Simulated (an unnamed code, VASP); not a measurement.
## BP in VASP and in the unnamed code

Contents of INCAR:

```
SYSTEM = BP
  PREC = Accurate
  ENCUT = 420
  EDIFF = 1E-6
  ISMEAR = 0
  SIGMA = 0.04
  LREAL = .False.
  LASPH = .True.
  NELM = 120
  ALGO = Normal
  ISIF = 2
  LWAVE = .False.
  LCHARG = .False.
  LDIPOL = .True.
  IDIPOL = 3
  DIPOL = 0.5 0.5 0.602
  GGA = PE
  IVDW = 13
  NBANDS = 11
  GGA_COMPAT = .False.
  NELMDL = -8
```

Contents of KPOINTS:

```
Automatic mesh
0
Gamma
  12 12 1
  0 0 0
```

POSCAR

```
BP
1.0
    3.1606253733      0.0000000000      0.0000000000
   -1.5803126867      2.7371818651      0.0000000000
    0.0000000000      0.0000000000     18.2000000000
B P
1 1
Direct
    0.0000000000      0.0000000000      0.6024407850
    0.6666666667      0.3333333333      0.6022614206
```

Input for the unnamed code:

```yaml
crystal:
  lattice:
    - [3.1606253733, 0.0, 0.0]
    - [-1.5803126867, 2.7371818651, 0.0]
    - [0.0, 0.0, 18.2]
  atoms:
    - { symbol: B, position: [0.0, 0.0, 0.602440785] }
    - { symbol: P, position: [0.6666666667, 0.3333333333, 0.6022614206] }
basis:
  ecutwfc: 420
kpoints:
  mp_grid: { grid: [12, 12, 1] }
hamiltonian:
  xc: pbe
  dispersion: d4
  pseudopotentials: { kind: paw, paw: { folder: soft_1 } }
scf:
  occupations: { method: gaussian, width: 0.04 }
  n_extra_bands: 6
  max_iter: 160
output:
  forces: true
  eigenvalues: true
  write_density: true
  write_potential: true
  elf: true
  volumetric_format: npy
efield:
  axis: 3
  dipole_correction: true
```

Alike in both runs: task single point; functional PBE; dispersion D4; k mesh 12 × 12 × 1; occupations gaussian, width 0.04 eV; no spin polarisation.

|  | VASP | unnamed code |
| --- | --- | --- |
| version | VASP 6.6.1 | unnamed code |
| potentials or method | VASP PAW PBE potentials, release 64 (B, P), cutoff 420 eV | scalar-relativistic, plane waves, PAW |
| valence electrons in the cell | 8 | 8 |

The unnamed code gave:

- gap on the k mesh at the Fermi level (eV): 0.84
- least direct gap on the mesh (eV): 0.84
- rms of the force components (eV/Å): 0.004

Question: Which values does VASP return?

Answer: gap on the k mesh at the Fermi level (eV): 0.85; least direct gap on the mesh (eV): 0.85; rms of the force components (eV/Å): 0.004.

Atom by atom the forces differ by 0.000 eV/Å (rms over components).

Run times:

|  | VASP | unnamed code |
| --- | --- | --- |
| wall time | not given | 2.6 s |
| run on | 1 core | 2 threads |
| processor | AMD EPYC 7R13 (Zen 3) | Intel Xeon Platinum 8259CL (Skylake/Cascade Lake) |
| launch command | `mpirun -np 1 vasp_std > vasp.out` | `dft run input.yaml --threads 2 --pin off --max-ram 5120MiB --backend cpu --events-out ev --progress --plain --runs-dir out` |

Each time is that of a single run on a shared host, so it is rough. A run may also have computed things that aren't shown. The unnamed code was a development build. These times show the scale of the cost.
